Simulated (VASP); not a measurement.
**Ti8AlN6 (a cell with a defect): single point with LDA**

Ti8AlN6 (a cell with a defect):

```
CELL_PARAMETERS angstrom
0.00000 4.24659 4.24659
4.24659 0.00000 4.24659
4.24659 4.24659 0.00000
ATOMIC_POSITIONS crystal
Ti 0.98521 0.98615 0.02991
Ti 0.98521 0.98615 0.50610
Ti 0.00159 0.50909 0.99834
Ti 0.94459 0.59285 0.48496
Ti 0.50801 0.00278 0.99828
Ti 0.59095 0.94587 0.48527
Ti 0.50323 0.50453 0.00392
Ti 0.50323 0.50453 0.49568
Al 0.18501 0.18703 0.56766
N 0.25498 0.76074 0.24582
N 0.25554 0.77283 0.73949
N 0.75948 0.25612 0.24588
N 0.77196 0.25674 0.73933
N 0.74434 0.74560 0.22823
N 0.74434 0.74560 0.78919
```

| Property | Result |
| --- | --- |
| Program | VASP 6.6.1 |
| Task | single point |
| Functional | LDA |
| Potentials or basis | VASP PAW LDA potentials, release 64 (Ti_sv, Al, N) |
| Cutoff | 520 eV |
| k mesh | 4 × 4 × 4 |
| Occupations | methfessel-paxton, width 0.1 eV |
| Spin | no spin polarisation |
| Dipole correction | no |
| Further INCAR settings | ALGO = Normal; EDIFF = 1e-06; NBANDS = 78 |

| Property | Result |
| --- | --- |
| Pressure | 11.8 GPa |
| Largest force | 0.495 eV/Å |
| Band gap on the k mesh | zero (an odd number of electrons rules out a gap without spin polarisation) |

Forces in eV/Å, atoms in the order of the input:
```
Ti  -0.001 -0.010 -0.221
Ti   0.009  0.001 -0.222
Ti   0.349 -0.349 -0.042
Ti   0.194 -0.194 -0.008
Ti  -0.345  0.345 -0.038
Ti  -0.187  0.187  0.004
Ti   0.007  0.015  0.362
Ti  -0.015 -0.007  0.362
Al  -0.018  0.018 -0.132
N    0.046 -0.046 -0.068
N    0.003 -0.003 -0.012
N   -0.047  0.047 -0.073
N    0.001 -0.001 -0.019
N    0.052  0.049  0.054
N   -0.049 -0.053  0.054
```

Stress tensor (GPa, compression positive):
```
17.54 -7.12  0.04
-7.12 17.54 -0.04
 0.04 -0.04  0.33
```

Levels at points of the mesh, in eV from the Fermi level:
| k point | band 62 | band 63 | band 64 | band 65 | band 66 | band 67 |
| --- | --- | --- | --- | --- | --- | --- |
| (0.00, 0.00, 0.00) | -0.71 | -0.49 | 0.12 | 0.52 | 0.90 | 1.09 |
| (0.50, 0.00, 0.00) | -0.90 | -0.35 | -0.33 | -0.11 | 0.16 | 0.28 |
| (0.00, 0.50, 0.00) | -0.90 | -0.35 | -0.33 | -0.11 | 0.17 | 0.29 |
| (0.00, 0.00, 0.50) | -0.74 | -0.63 | -0.60 | 0.23 | 0.36 | 0.59 |
| (0.50, 0.50, 0.50) | -0.74 | -0.63 | -0.60 | 0.23 | 0.36 | 0.59 |
| (0.50, 0.50, 0.00) | -1.11 | -1.02 | -0.44 | -0.31 | 0.15 | 0.19 |
| (0.00, 0.50, 0.50) | -1.09 | -0.84 | -0.42 | -0.09 | 0.13 | 0.52 |
| (0.50, 0.00, 0.50) | -1.09 | -0.84 | -0.42 | -0.09 | 0.13 | 0.52 |

Wall time 24 min on 1 thread of Oxide Virtual Turin-like Processor, with other jobs on the host, peak memory 0.43 GiB.
